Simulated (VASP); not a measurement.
Sn: single point with LDA

Sn:

```xyz
2
Lattice="3.1229 0.0000 0.0000 -1.5614 4.0932 0.0000 1.5614 0.0000 4.0932" Properties=species:S:1:pos:R:3 pbc="T T T"
Sn    0.0000    0.0000    0.0000
Sn    2.3421    2.0466    2.0466
```

```yaml
Program: VASP 6.6.1
Task: single point
Functional: LDA
Potentials_or_basis: VASP PAW LDA potentials, release 64 (Sn_d)
Cutoff: 520 eV
k_mesh: 12 × 9 × 9
Occupations: gaussian, width 0.1 eV
Spin: no spin polarisation
Dipole_correction: no
Further_INCAR_settings: ALGO = Fast; EDIFF = 1e-06; NBANDS = 21; ISYM = 0
```

| Property | Result |
| --- | --- |
| Pressure | -0.1 GPa |
| Largest force | 0.015 eV/Å |
| Band gap on the k mesh | zero (bands 14 and 15 overlap by 4.36 eV) |

Forces in eV/Å, atoms in the order of the input:
```
Sn  -0.003 -0.010  0.010
Sn   0.003  0.010 -0.010
```

Stress tensor (GPa, compression positive):
```
 0.05  0.11 -0.11
 0.11 -0.11  0.17
-0.11  0.17 -0.11
```

Levels at points of the mesh, in eV from the Fermi level:
```csv
k point,band 12,band 13,band 14,band 15,band 16,band 17
"(0.00, 0.00, 0.00)",-3.70,-2.09,-2.08,3.01,6.28,6.28
"(0.50, 0.00, 0.00)",-5.48,-2.32,-1.80,-1.14,2.32,2.91
```

It took 4.2 min on 1 thread of AMD EPYC 9R45 96-Core Processor (Zen 5), on a shared host, peak memory 0.45 GiB.

Caveat: spin-orbit coupling is left out, which moves the levels of the heavy elements.
